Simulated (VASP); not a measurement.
The system is AlP.

```
Al P
1.0
    -0.02739    2.73926    2.73926
     2.73926   -0.02739    2.73926
     2.73926    2.73926   -0.02739
Al P
1 1
Direct
  0.99930 0.99930 0.99930
  0.25070 0.25070 0.25070
```

This cell differs from its parent crystal: epitaxial 111 strain +1.0%.

Base run:

| Quantity | Value |
| --- | --- |
| Program | VASP 6.6.1 |
| Functional | HSE06 |
| Potentials or basis | VASP PAW PBE potentials, release 64 (Al, P) |
| Cutoff | 400 eV |
| k mesh | 6 × 6 × 6 |
| Occupations | gaussian, width 0.01 eV |
| Spin | no spin polarisation |

Its results: band gap on the k mesh 2.23 eV (least direct gap 3.90 eV); pressure -1.7 GPa.

Q: The run is repeated on the same cell with these changes: functional from HSE06 to PBE; cutoff from 400 eV to 500 eV; k mesh from 6 × 6 × 6 to 4 × 4 × 4. What comes out?

A: Band gap on the k mesh 1.52 eV (least direct gap 2.99 eV); pressure 0.4 GPa.

Several settings changed at once.

Caveats: some runs use coarse meshes; the PAW data sets were made with another functional, which shifts forces and pressure a little (at least some runs).

A k mesh can miss the band edges.

Wall time of the runs with 2 atoms in the input: PBE single point, 5.8 s; HSE06 single point, 11 min. They ran on one MPI rank of Intel Xeon Platinum 8375C (Ice Lake). Launch command: `mpirun -np 1 vasp_std > vasp.out`. This isn't a like-for-like benchmark. The hosts were shared with other jobs.
